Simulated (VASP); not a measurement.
# Na3Zn2N (P6/mmm) in VASP: further runs

The runs below take Na3Zn2N through relaxation of cell and atoms, single point, with PBE.

Program: VASP 6.6.1. These are calculated values, not measurements. Logs are shortened: lines on timing, memory, paths and dates and some standing lists are left out, and cuts for length are marked.

## Step 1: The cell of the first run

It takes space group P6/mmm (No. 191, hexagonal). The conventional cell has a = 5.273 Å, b = 5.273 Å, c = 4.556 Å, α = 90.00°, β = 90.00°, γ = 120.00°. Na (site symmetry 6/mmm) has 2 N at 2.28 Å and 6 Na at 3.04 Å within 3.1 Å. Na (site symmetry -6m2) has 2 Zn at 2.28 Å and 6 Na at 3.04 Å within 3.1 Å. Within 3.1 Å of Zn (site symmetry -6m2) lie 2 Na at 2.28 Å and 3 N at 3.04 Å and 3 Zn at 3.04 Å. Within 3.1 Å of N (site symmetry 6/mmm) lie 2 Na at 2.28 Å and 6 Zn at 3.04 Å.

The cell was generated, and may not be a known phase.

## Step 2: Relaxation of cell and atoms, PBE, collinear spin, ferromagnetic start

File INCAR:

```
ALGO = Normal
EDIFF = 1E-7
EDIFFG = -0.04
ENCUT = 600
GGA = PE
IBRION = 2
ISIF = 3
ISMEAR = 0
ISPIN = 2
LASPH = True
LCHARG = False
LORBIT = 11
LREAL = False
LWAVE = False
MAGMOM = 0 0 0 0 0 1
NELM = 150
NSW = 90
PREC = Accurate
SIGMA = 0.1
```

File KPOINTS:

```
k-points
0
Gamma
  6 6 4
```

File POSCAR:

```
Na3Zn2N
1.0
    5.2729797300      0.0000000000      0.0000000000
   -2.6364898600      4.5665344000      0.0000000000
    0.0000000000      0.0000000000      4.5562227800
Na Zn N
3 2 1
Direct
    0.0000000000      0.0000000000      0.5000000000
    0.3333333300      0.6666666700      0.5000000000
    0.6666666700      0.3333333300      0.5000000000
    0.3333333300      0.6666666700      0.0000000000
    0.6666666700      0.3333333300      0.0000000000
    0.0000000000      0.0000000000      0.0000000000
```

Potentials or basis: VASP PAW PBE potentials, release 64 (Na_pv, Zn, N).

Run with:

```
cat potpaw_PBE.64/Na_pv/POTCAR potpaw_PBE.64/Zn/POTCAR potpaw_PBE.64/N/POTCAR > POTCAR
mpirun -np 1 vasp_std > vasp.out
```

OUTCAR:

```text
EDIFF = 1E-7
   EDIFFG = -0.04
   ENCUT = 600
   GGA = PE
   IBRION = 2
   ISIF = 3
   ISMEAR = 0
   ISPIN = 2
   LASPH = True
   LORBIT = 11
   LREAL = False
   NELM = 150
   NSW = 90
   PREC = Accurate

 ion  position               nearest neighbor table
   1  0.000  0.000  0.500-   6 2.28   6 2.28
   2  0.333  0.667  0.500-   4 2.28   4 2.28
   3  0.667  0.333  0.500-   5 2.28   5 2.28
   4  0.333  0.667  0.000-   2 2.28   2 2.28   5 3.04   5 3.04   5 3.04
   5  0.667  0.333  0.000-   3 2.28   3 2.28   4 3.04   4 3.04   4 3.04
   6  0.000  0.000  0.000-   1 2.28   1 2.28

  LATTYP: Found a hexagonal cell.
 ALAT       =     5.2729797300
 C/A-ratio  =     0.8640698454

  Lattice vectors:

 A1 = (   5.2729797300,   0.0000000000,   0.0000000000)
 A2 = (  -2.6364898600,   4.5665344000,   0.0000000000)
 A3 = (   0.0000000000,   0.0000000000,   4.5562227800)

Analysis of symmetry for initial positions (statically):
=====================================================================
 Subroutine PRICEL returns:
 Original cell was already a primitive cell.

 Routine SETGRP: Setting up the symmetry group for a
 hexagonal supercell.

 Subroutine GETGRP returns: Found 24 space group operations
 (whereof 24 operations were pure point group operations)
 out of a pool of 24 trial point group operations.

The static configuration has the point symmetry D_6h.

Analysis of symmetry for dynamics (positions and initial velocities):
=====================================================================
 Subroutine PRICEL returns:
 Original cell was already a primitive cell.

 Routine SETGRP: Setting up the symmetry group for a
 hexagonal supercell.

 Subroutine GETGRP returns: Found 24 space group operations
 (whereof 24 operations were pure point group operations)
 out of a pool of 24 trial point group operations.

The dynamic configuration has the point symmetry D_6h.

Analysis of structural, dynamic, and magnetic symmetry:
=====================================================================
 Subroutine PRICEL returns:
 Original cell was already a primitive cell.

 Routine SETGRP: Setting up the symmetry group for a
 hexagonal supercell.

 Subroutine GETGRP returns: Found 24 space group operations
 (whereof 24 operations were pure point group operations)
 out of a pool of 24 trial point group operations.

The overall configuration has the point symmetry D_6h.

 Subroutine INISYM returns: Found 24 space group operations
 (whereof 24 operations are pure point group operations),
 and found     1 'primitive' translations

----------------------------------------------------------------------------------------

                                     Primitive cell

  volume of cell :     109.7104

  direct lattice vectors                    reciprocal lattice vectors
     5.272979730  0.000000000  0.000000000     0.189646092  0.109492222  0.000000000
    -2.636489860  4.566534400  0.000000000     0.000000000  0.218984445  0.000000000
     0.000000000  0.000000000  4.556222780     0.000000000  0.000000000  0.219480049

  length of vectors
     5.272979730  5.272979728  4.556222780     0.218984445  0.218984445  0.219480049

  position of ions in fractional coordinates (direct lattice)
     0.000000000  0.000000000  0.500000000
     0.333333330  0.666666670  0.500000000
     0.666666670  0.333333330  0.500000000
     0.333333330  0.666666670  0.000000000
     0.666666670  0.333333330  0.000000000
     0.000000000  0.000000000  0.000000000

  ion indices of the primitive-cell ions
   primitive index   ion index
                 1           1
                 2           2
                 3           3
                 4           4
                 5           5
                 6           6

----------------------------------------------------------------------------------------

 KPOINTS: k-points

Automatic generation of k-mesh.
 Grid dimensions read from file:
 generate k-points for:    6    6    4

 Generating k-lattice:

[... 23 lines left out ...]
  0.333333  0.166667  0.000000     12.000000
[... 13 lines left out ...]
  0.333333  0.166667  0.500000     12.000000
  0.333333  0.333333  0.500000      2.000000
   k-points           NKPTS =     21   k-points in BZ     NKDIM =     21   number of bands    NBANDS=     31
   number of dos      NEDOS =    301   number of ions     NIONS =      6
   total plane-waves  NPLWV =  63504
   dimension x,y,z NGX =    42 NGY =   42 NGZ =   36
   dimension x,y,z NGXF=    84 NGYF=   84 NGZF=   72
   ions per type =               3   2   1
   NGX,Y,Z   is equivalent  to a cutoff of  13.24, 13.24, 13.14 a.u.
   NGXF,Y,Z  is equivalent  to a cutoff of  26.48, 26.48, 26.27 a.u.
 SYSTEM =  unknown system
   PREC   = accura    normal or accurate (medium, high low for compatibility)
   ISTART =      0    job   : 0-new  1-cont  2-samecut
   ICHARG =      2    charge: 1-file 2-atom 10-const
   ISPIN  =      2    spin polarized calculation?
   LNONCOLLINEAR =      F non collinear calculations
   LSORBIT =      F    spin-orbit coupling
   LASPH  =      T    aspherical Exc in radial PAW
   ENCUT  =  600.0 eV  44.10 Ry    6.64 a.u.  10.53 10.53  9.10*2*pi/ulx,y,z
   NELM   =    150;   NELMIN=  2; NELMDL= -5     # of ELM steps
   EDIFF  = 0.1E-06   stopping-criterion for ELM
   LREAL  =      F    real-space projection
   EDIFFG = -.4E-01   stopping-criterion for IOM
   NSW    =     90    number of steps for IOM
   IBRION =      2    ionic relax: 0-MD 1-quasi-New 2-CG
   NFREE  =      1    steps in history (QN), initial steepest desc. (CG)
   ISIF   =      3    stress and relaxation
   ISYM   =      2    0-nonsym 1-usesym 2-fastsym
   POTIM  = 0.5000    time-step for ionic-motion
   TEBEG  =    0.0;   TEEND  =   0.0 temperature during run
   PSTRESS=    0.0 pullay stress
   NELECT =      50.0000    total number of electrons
   NUPDOWN=      -1.0000    fix difference up-down
   EMIN   =  10.00;   EMAX   =-10.00  energy-range for DOS
   EFERMI =   0.00;   METHOD = LEGACY
   ISMEAR =     0;   SIGMA  =   0.10  broadening in eV -4-tet -1-fermi 0-gaus
   EFERMI_NEDOS =   21; number of points for ismear=-14 and -15
   IALGO  =     38    algorithm
   IMIX   =      4    mixing-type and parameters
     AMIX     =   0.40;   BMIX     =  1.00
     AMIX_MAG =   1.60;   BMIX_MAG =  1.00
  volume/ion in A,a.u.               =      18.29       123.39
  Fermi-wavevector in a.u.,A,eV,Ry     =   1.259841  2.380753 21.595141  1.587198
  Thomas-Fermi vector in A             =   2.393380
   LORBIT       =     11    0 simple, 1 ext, 2 COOP (PROOUT), +10 PAW based schemes
   GGA     = PE    functional components
   LHFCALC =     F    Hartree Fock is set to
   AEXX    =    0.0000 exact exchange contribution
   IVDW    =     0    specifies the selected vdW correction
   LEPSILON=     F    determine dielectric tensor
   LRPA    =     F    only Hartree local field effects (RPA)
 conjugate gradient relaxation of ions
 spin polarized calculation
 Gauss-broadening in eV      SIGMA  =   0.10
  energy-cutoff  :      600.00
  volume of cell :      109.71
 maximum number of plane-waves:      3680
   NGX = 21   NGY = 21   NGZ = 19

--------------------------------------- Ionic step        1  -------------------------------------------

 number of electron      50.0000006 magnetization       0.5074966

 Free energy of the ion-electron system (eV)
  ---------------------------------------------------
  ext. energy  EPLUGINS =         0.00000000
  ---------------------------------------------------
  free energy    TOTEN  =        -7.69275311 eV

  energy without entropy =       -7.68059018  energy(sigma->0) =       -7.68667165

------------------------ aborting loop because EDIFF is reached ----------------------------------------

  FORCE on cell =-STRESS in cart. coord.  units (eV):
  Direction    XX          YY          ZZ          XY          YZ          ZX
  --------------------------------------------------------------------------------------
  -------------------------------------------------------------------------------------
  Total       -0.3246318     -0.3246318     18.8581159     -0.0000000     -0.0000000      0.0000000
  in kB       -4.7408239     -4.7408239    275.3981989     -0.0000000     -0.0000000      0.0000000
  external PRESSURE =      88.6388504 kB  Pullay stress =       0.0000000 kB
[... 105 lines left out ...]
  FREE ENERGIE OF THE ION-ELECTRON SYSTEM (eV)
  ---------------------------------------------------
  free  energy   TOTEN  =        -9.0070826401 eV

  energy  without entropy=       -8.9926813036  energy(sigma->0) =       -8.99988197

[... ionic steps 4 to 7 ...]

--------------------------------------- Ionic step        8  -------------------------------------------

 number of electron      49.9999986 magnetization      -0.0068225

------------------------ aborting loop because EDIFF is reached ----------------------------------------
[... 75 lines left out ...]
--------------------------------------- Ionic step       10  -------------------------------------------

 number of electron      49.9999972 magnetization      -0.0056101

 Free energy of the ion-electron system (eV)
  ---------------------------------------------------
  ext. energy  EPLUGINS =         0.00000000
  ---------------------------------------------------
  free energy    TOTEN  =        -9.05529291 eV

  energy without entropy =       -9.04183746  energy(sigma->0) =       -9.04856518

 E-fermi :   1.6666     XC(G=0):  -8.9021

 val. band max:        1.6308075848   @ k =   0.1667   0.1667   0.5000
 cond. band min:       1.6843007786   @ k =   0.0000   0.0000   0.2500
 fundamental gap:      0.0534931938
 Fermi energy:         1.6666344078

 spin component 1

 k-point     1 :       0.0000    0.0000    0.0000
  band No.  band energies     occupation
      1     -23.6927      1.00000
      2     -23.6927      1.00000
      3     -23.5911      1.00000
      4     -23.5911      1.00000
      5     -23.5654      1.00000
      6     -23.5274      1.00000
[... 703 lines left out ...]
     30       7.5563      0.00000
     31       7.5563      0.00000
 Fermi energy:         1.6666344078

 spin component 2

 k-point     1 :       0.0000    0.0000    0.0000
  band No.  band energies     occupation
      1     -23.6928      1.00000
      2     -23.6928      1.00000
      3     -23.5912      1.00000
      4     -23.5912      1.00000
      5     -23.5654      1.00000
      6     -23.5275      1.00000
[... 736 lines left out ...]
  FREE ENERGIE OF THE ION-ELECTRON SYSTEM (eV)
  ---------------------------------------------------
  free  energy   TOTEN  =        -9.0552929086 eV

  energy  without entropy=       -9.0418374558  energy(sigma->0) =       -9.04856518

 reached required accuracy - stopping structural energy minimisation

 total charge

# of ion       s       p       d       tot
------------------------------------------
    1        0.090   5.986   0.000   6.076
    2        0.160   5.985   0.000   6.146
    3        0.160   5.985   0.000   6.146
    4        0.652   0.222   9.730  10.604
    5        0.652   0.222   9.730  10.604
    6        1.342   1.991   0.000   3.332
--------------------------------------------------
tot          3.057  20.392  19.459  42.908

 magnetization (x)

# of ion       s       p       d       tot
------------------------------------------
    1        0.000   0.000   0.000   0.000
    2       -0.000   0.000   0.000  -0.000
    3       -0.000   0.000   0.000  -0.000
    4       -0.000   0.000  -0.000  -0.000
    5       -0.000   0.000  -0.000  -0.000
    6       -0.000  -0.004   0.000  -0.004
--------------------------------------------------
tot         -0.001  -0.004  -0.000  -0.004
```

Run time: 12 min. Hardware: 1 thread of Intel Xeon 6975P-C (Granite Rapids), shared host; peak memory 0.37 GiB.

What came out:

```yaml
Free_energy: -9.0553 eV
Relaxed_volume: 19.69 Å³/atom
Relaxed_cell: a = 5.049 Å, b = 5.049 Å, c = 5.350 Å, α = 90.00°, β = 90.00°, γ = 120.00°
Space_group_after_relaxing_to_0.1_Å: P6/mmm (No. 191)
Energy_gained_by_relaxing: 227.1 meV/atom
Ionic_steps: 10
Pressure_after_relaxing: 0.1 GPa
Band_gap_on_the_k_mesh: zero (filled and empty bands overlap)
Net_moment: -0.01 μB per cell
Valence_electrons_inside_the_program's_atomic_spheres: Na 6.08, 6.15 (each value once); Zn 10.60; N 3.33
```

The path:
```csv
step,energy change (eV),largest force (eV/Å),pressure (GPa),volume (Å³)
1,0.0000,0.0000,8.86,109.71
2,-1.3022,0.0000,-0.27,125.69
3,-1.3143,0.0000,-0.69,127.09
4,-1.3076,0.0000,-1.40,129.89
5,-1.3164,0.0000,-0.94,128.02
6,-1.3161,0.0000,-0.84,127.65
7,-1.3338,0.0000,-0.68,125.48
8,-1.3602,0.0000,-0.16,120.15
9,-1.3625,0.0000,0.15,117.87
10,-1.3625,0.0000,0.11,118.12
```

Final structure:
```yaml
crystal:
  lattice:
    - [5.04919, 0.00000, 0.00000]
    - [-2.52459, 4.37272, 0.00000]
    - [0.00000, 0.00000, 5.34994]
  atoms:
    - { symbol: Na, position: [0.00000, 0.00000, 0.50000] }
    - { symbol: Na, position: [0.33333, 0.66667, 0.50000] }
    - { symbol: Na, position: [0.66667, 0.33333, 0.50000] }
    - { symbol: Zn, position: [0.33333, 0.66667, 0.00000] }
    - { symbol: Zn, position: [0.66667, 0.33333, 0.00000] }
    - { symbol: N, position: [0.00000, 0.00000, 0.00000] }
```

Caveat: a cell axis changed by over 15 % at a fixed basis, so the end point is rough.

## Step 3: Single point, PBE

File INCAR:

```
PREC = Accurate ; ENCUT = 600
EDIFF = 1E-6 ; ISMEAR = 0
SIGMA = 0.1 ; LREAL = False
LASPH = True ; NELM = 120
ALGO = Normal ; ISIF = 2
LWAVE = False ; LCHARG = False
GGA = PE ; NBANDS = 34
GGA_COMPAT = False
```

File KPOINTS:

```
Automatic mesh
0
Gamma
  6 6 4
```

POSCAR is that of step 2.

Potentials or basis: VASP PAW PBE potentials, release 64 (Na_pv, Zn, N).

Run with:

```
cat potpaw_PBE.64/Na_pv/POTCAR potpaw_PBE.64/Zn/POTCAR potpaw_PBE.64/N/POTCAR > POTCAR
mpirun -np 1 vasp_std > vasp.out
```

Wall time 2.4 min (1 thread of Intel Xeon (Emerald Rapids), shared host); peak memory 0.28 GiB.

It converged, with:

| Quantity | Value |
| --- | --- |
| Free energy | -7.6724 eV |
| Pressure | 8.4 GPa |
| Band gap on the k mesh | zero (bands 25 and 26 overlap by 0.68 eV) |

Stress tensor (GPa, compression positive):
```
-1.30  0.00  0.00
 0.00 -1.30  0.00
 0.00  0.00 27.82
```

Levels at points of the mesh, in eV from the Fermi level:
```csv
k point,band 21,band 22,band 23,band 24,band 25,band 26,band 27,band 28,band 29,band 30
"(0.00, 0.00, 0.00)",-5.51,-1.28,-1.28,-1.26,-0.25,0.63,0.63,1.88,1.93,4.68
"(0.50, 0.00, 0.00)",-5.23,-3.41,-2.10,-0.93,0.37,1.57,1.93,2.01,3.52,3.54
"(0.00, 0.00, 0.50)",-4.50,-3.45,-1.14,-1.14,-0.10,0.42,1.46,1.46,3.81,3.82
"(0.50, 0.00, 0.50)",-4.49,-2.52,-2.03,-1.82,-1.40,0.56,0.58,2.63,2.72,3.61
```

Caveat: the stress differs along the axes, from -1 to 28 GPa.

The gap in the log of VASP goes by the Fermi energy; the results here count the filled bands.